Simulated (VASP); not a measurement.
# Tm3ZrO (Pm-3m) in VASP: further runs, part 2 of 2

VASP 6.6.1.

### 3 Relaxation of cell and atoms, PBE

INCAR

```
SYSTEM = Tm3ZrO
PREC = Accurate
ENCUT = 600
EDIFF = 1E-7
ISMEAR = 0
SIGMA = 0.1
LREAL = .False.
LASPH = .True.
NELM = 200
ALGO = Normal
ISIF = 3
LWAVE = .False.
LCHARG = .False.
GGA = PE
IBRION = 2
NSW = 100
EDIFFG = -0.01
GGA_COMPAT = .False.
NELMIN = 4
LMAXMIX = 6
```

KPOINTS

```
regular mesh
0
Gamma
  8 8 8
  0 0 0
```

POSCAR

```
Tm3ZrO
1.0
    4.7428901834      0.0000000000      0.0000000000
    0.0000000000      4.7428901834      0.0000000000
    0.0000000000      0.0000000000      4.7428901834
Tm Zr O
3 1 1
Direct
    0.5000000000      0.5000000000      0.0000000000
    0.0000000000      0.5000000000      0.5000000000
    0.5000000000      0.0000000000      0.5000000000
    0.0000000000      0.0000000000      0.0000000000
    0.5000000000      0.5000000000      0.5000000000
```

Potentials or basis: VASP PAW PBE potentials, release 64 (Tm_3, Zr_sv, O), 4f in core.

On the command line:

```sh
cat potpaw_PBE.64/Tm_3/POTCAR potpaw_PBE.64/Zr_sv/POTCAR potpaw_PBE.64/O/POTCAR > POTCAR
mpirun -np 1 vasp_std > vasp.out
```

OUTCAR:

```text
SYSTEM = Tm3ZrO
   PREC = Accurate
   ENCUT = 600
   EDIFF = 1E-7
   ISMEAR = 0
   LREAL = .False.
   LASPH = .True.
   NELM = 200
   ISIF = 3
   GGA = PE
   IBRION = 2
   NSW = 100
   EDIFFG = -0.01
   NELMIN = 4

 ion  position               nearest neighbor table
   1  0.500  0.500  0.000-   5 2.37   5 2.37   4 3.35   2 3.35   2 3.35   3 3.35   3 3.35   3 3.35
                             4 3.35   3 3.35   2 3.35   4 3.35   2 3.35   4 3.35
   2  0.000  0.500  0.500-   5 2.37   5 2.37   4 3.35   1 3.35   1 3.35   4 3.35   3 3.35   4 3.35
                             4 3.35   1 3.35   3 3.35   3 3.35   1 3.35   3 3.35
   3  0.500  0.000  0.500-   5 2.37   5 2.37   4 3.35   1 3.35   1 3.35   4 3.35   1 3.35   2 3.35
                             2 3.35   1 3.35   2 3.35   4 3.35   4 3.35   2 3.35
   4  0.000  0.000  0.000-   1 3.35   2 3.35   3 3.35   2 3.35   3 3.35   1 3.35   2 3.35   2 3.35
                             1 3.35   3 3.35   3 3.35   1 3.35
   5  0.500  0.500  0.500-   1 2.37   2 2.37   3 2.37   1 2.37   3 2.37   2 2.37

  LATTYP: Found a simple cubic cell.
 ALAT       =     4.7428901834

  Lattice vectors:

 A1 = (   4.7428901834,   0.0000000000,   0.0000000000)
 A2 = (   0.0000000000,   4.7428901834,   0.0000000000)
 A3 = (   0.0000000000,   0.0000000000,   4.7428901834)

Analysis of symmetry for initial positions (statically):
=====================================================================
 Subroutine PRICEL returns:
 Original cell was already a primitive cell.

 Routine SETGRP: Setting up the symmetry group for a
 simple cubic supercell.

 Subroutine GETGRP returns: Found 48 space group operations
 (whereof 48 operations were pure point group operations)
 out of a pool of 48 trial point group operations.

The static configuration has the point symmetry O_h .

Analysis of symmetry for dynamics (positions and initial velocities):
=====================================================================
 Subroutine PRICEL returns:
 Original cell was already a primitive cell.

 Routine SETGRP: Setting up the symmetry group for a
 simple cubic supercell.

 Subroutine GETGRP returns: Found 48 space group operations
 (whereof 48 operations were pure point group operations)
 out of a pool of 48 trial point group operations.

The dynamic configuration has the point symmetry O_h .

 Subroutine INISYM returns: Found 48 space group operations
 (whereof 48 operations are pure point group operations),
 and found     1 'primitive' translations

----------------------------------------------------------------------------------------

                                     Primitive cell

  volume of cell :     106.6913

  direct lattice vectors                    reciprocal lattice vectors
     4.742890183  0.000000000  0.000000000     0.210841905  0.000000000  0.000000000
     0.000000000  4.742890183  0.000000000     0.000000000  0.210841905  0.000000000
     0.000000000  0.000000000  4.742890183     0.000000000  0.000000000  0.210841905

  length of vectors
     4.742890183  4.742890183  4.742890183     0.210841905  0.210841905  0.210841905

[... 41 lines left out ...]
 Following reciprocal coordinates:
            Coordinates               Weight
  0.000000  0.000000  0.000000      1.000000
  0.125000  0.000000  0.000000      6.000000
  0.250000  0.000000  0.000000      6.000000
  0.375000  0.000000  0.000000      6.000000
  0.500000  0.000000  0.000000      3.000000
  0.125000  0.125000  0.000000     12.000000
[... 16 lines left out ...]
  0.375000  0.375000  0.125000     24.000000
  0.500000  0.375000  0.125000     24.000000
 [... further k-points ...]
   k-points           NKPTS =     35   k-points in BZ     NKDIM =     35   number of bands    NBANDS=     27
   number of dos      NEDOS =    301   number of ions     NIONS =      5
   total plane-waves  NPLWV =  64000
   dimension x,y,z NGX =    40 NGY =   40 NGZ =   40
   dimension x,y,z NGXF=    80 NGYF=   80 NGZF=   80
   ions per type =               3   1   1
   NGX,Y,Z   is equivalent  to a cutoff of  14.02, 14.02, 14.02 a.u.
   NGXF,Y,Z  is equivalent  to a cutoff of  28.04, 28.04, 28.04 a.u.
 SYSTEM =  Tm3ZrO
   PREC   = accura    normal or accurate (medium, high low for compatibility)
   ISTART =      0    job   : 0-new  1-cont  2-samecut
   ICHARG =      2    charge: 1-file 2-atom 10-const
   ISPIN  =      1    spin polarized calculation?
   LNONCOLLINEAR =      F non collinear calculations
   LSORBIT =      F    spin-orbit coupling
   LASPH  =      T    aspherical Exc in radial PAW
   ENCUT  =  600.0 eV  44.10 Ry    6.64 a.u.   9.47  9.47  9.47*2*pi/ulx,y,z
   NELM   =    200;   NELMIN=  4; NELMDL= -5     # of ELM steps
   EDIFF  = 0.1E-06   stopping-criterion for ELM
   LREAL  =      F    real-space projection
   EDIFFG = -.1E-01   stopping-criterion for IOM
   NSW    =    100    number of steps for IOM
   IBRION =      2    ionic relax: 0-MD 1-quasi-New 2-CG
   NFREE  =      1    steps in history (QN), initial steepest desc. (CG)
   ISIF   =      3    stress and relaxation
   ISYM   =      2    0-nonsym 1-usesym 2-fastsym
   POTIM  = 0.5000    time-step for ionic-motion
   TEBEG  =    0.0;   TEEND  =   0.0 temperature during run
   PSTRESS=    0.0 pullay stress
   NELECT =      45.0000    total number of electrons
   NUPDOWN=      -1.0000    fix difference up-down
   EMIN   =  10.00;   EMAX   =-10.00  energy-range for DOS
   EFERMI =   0.00;   METHOD = LEGACY
   ISMEAR =     0;   SIGMA  =   0.10  broadening in eV -4-tet -1-fermi 0-gaus
   EFERMI_NEDOS =   21; number of points for ismear=-14 and -15
   IALGO  =     38    algorithm
   IMIX   =      4    mixing-type and parameters
     AMIX     =   0.40;   BMIX     =  1.00
     AMIX_MAG =   1.60;   BMIX_MAG =  1.00
  volume/ion in A,a.u.               =      21.34       144.00
  Fermi-wavevector in a.u.,A,eV,Ry     =   1.227729  2.320072 20.508321  1.507319
  Thomas-Fermi vector in A             =   2.362682
   LORBIT       =      0    0 simple, 1 ext, 2 COOP (PROOUT), +10 PAW based schemes
   GGA     = PE    functional components
   LHFCALC =     F    Hartree Fock is set to
   AEXX    =    0.0000 exact exchange contribution
   IVDW    =     0    specifies the selected vdW correction
   LEPSILON=     F    determine dielectric tensor
   LRPA    =     F    only Hartree local field effects (RPA)
 conjugate gradient relaxation of ions
 non-spin polarized calculation
 Gauss-broadening in eV      SIGMA  =   0.10
  energy-cutoff  :      600.00
  volume of cell :      106.69
 maximum number of plane-waves:      3590
 NGX is ok and might be reduce to    40
   NGX = 19   NGY = 19   NGZ = 19

--------------------------------------- Ionic step        1  -------------------------------------------

 number of electron      45.0000012 magnetization

 Free energy of the ion-electron system (eV)
  ---------------------------------------------------
  ext. energy  EPLUGINS =         0.00000000
  ---------------------------------------------------
  free energy    TOTEN  =       -32.45756206 eV

  energy without entropy =      -32.42939927  energy(sigma->0) =      -32.44348067

------------------------ aborting loop because EDIFF is reached ----------------------------------------

  FORCE on cell =-STRESS in cart. coord.  units (eV):
  Direction    XX          YY          ZZ          XY          YZ          ZX
  --------------------------------------------------------------------------------------
  -------------------------------------------------------------------------------------
  Total        0.6258416      0.6258416      0.6258416     -0.0000000     -0.0000000     -0.0000000
  in kB        9.3982241      9.3982241      9.3982241     -0.0000000     -0.0000000     -0.0000000
  external PRESSURE =       9.3982241 kB  Pullay stress =       0.0000000 kB
[... 65 lines left out ...]
--------------------------------------- Ionic step        3  -------------------------------------------

 number of electron      45.0000005 magnetization

 Free energy of the ion-electron system (eV)
  ---------------------------------------------------
  ext. energy  EPLUGINS =         0.00000000
  ---------------------------------------------------
  free energy    TOTEN  =       -32.46129825 eV

  energy without entropy =      -32.43234510  energy(sigma->0) =      -32.44682168

 E-fermi :   4.9043     XC(G=0): -10.7016

 val. band max:        4.8980935943   @ k =   0.3750   0.3750   0.2500
 cond. band min:       4.9240107168   @ k =   0.5000   0.2500   0.0000
 fundamental gap:      0.0259171225
 Fermi energy:         4.9043019175

 k-point     1 :       0.0000    0.0000    0.0000
  band No.  band energies     occupation
      1     -43.6738      2.00000
      2     -21.7498      2.00000
      3     -21.7498      2.00000
      4     -21.7498      2.00000
      5     -20.4728      2.00000
      6     -20.4728      2.00000
[... 709 lines left out ...]
     26       6.4752      0.00000
     27       6.4906      0.00000

 [... further k-points ...]
[... 5 lines left out ...]
  --------------------------------------------------------------------------------------
  -------------------------------------------------------------------------------------
  Total       -0.0042893     -0.0042893     -0.0042893     -0.0000000     -0.0000000      0.0000000
  in kB       -0.0636520     -0.0636520     -0.0636520     -0.0000000     -0.0000000      0.0000000
  external PRESSURE =      -0.0636520 kB  Pullay stress =       0.0000000 kB
[... 20 lines left out ...]
  FREE ENERGIE OF THE ION-ELECTRON SYSTEM (eV)
  ---------------------------------------------------
  free  energy   TOTEN  =       -32.4612982509 eV

  energy  without entropy=      -32.4323451049  energy(sigma->0) =      -32.44682168

 reached required accuracy - stopping structural energy minimisation
```

Run time: 3.6 min. Hardware: 1 thread of Intel Xeon 6975P-C (Granite Rapids), shared host; peak memory 0.32 GiB.

Results:

| Item | Value |
| --- | --- |
| Free energy | -32.4613 eV |
| Relaxed volume | 21.59 Å³/atom |
| Relaxed cell | a = 4.762 Å, b = 4.762 Å, c = 4.762 Å, α = 90.00°, β = 90.00°, γ = 90.00° |
| Space group after relaxing (to 0.1 Å) | Pm-3m (No. 221) |
| Energy gained by relaxing | 0.7 meV/atom |
| Ionic steps | 3 |
| Pressure after relaxing | 0.0 GPa |
| Band gap on the k mesh | zero (an odd number of electrons rules out a gap without spin polarisation) |

Step by step:
| step | energy change (eV) | largest force (eV/Å) | pressure (GPa) | volume (Å³) |
| --- | --- | --- | --- | --- |
| 1 | 0.0000 | 0.0000 | 0.94 | 106.69 |
| 2 | -0.0027 | 0.0000 | -0.48 | 108.64 |
| 3 | -0.0037 | 0.0000 | -0.01 | 107.97 |

Final structure:
```cif
data_structure
_symmetry_space_group_name_H-M 'P 1'
_symmetry_Int_Tables_number 1
_cell_length_a 4.7617
_cell_length_b 4.7617
_cell_length_c 4.7617
_cell_angle_alpha 90.000
_cell_angle_beta 90.000
_cell_angle_gamma 90.000
_cell_volume 107.97
loop_
_atom_site_label
_atom_site_type_symbol
_atom_site_fract_x
_atom_site_fract_y
_atom_site_fract_z
_atom_site_occupancy
Tm1 Tm 0.50000 0.50000 0.00000 1
Tm2 Tm 0.00000 0.50000 0.50000 1
Tm3 Tm 0.50000 0.00000 0.50000 1
Zr1 Zr 0.00000 0.00000 0.00000 1
O1 O 0.50000 0.50000 0.50000 1
```

Caveat: spin-orbit coupling is left out, which moves the levels of the heavy elements; the 4f electrons are frozen in the core, so they carry no moment and show no levels; an odd number of electrons without spin polarisation forces a metal; a magnetic or distorted state may lie lower; the run has no spin polarisation.
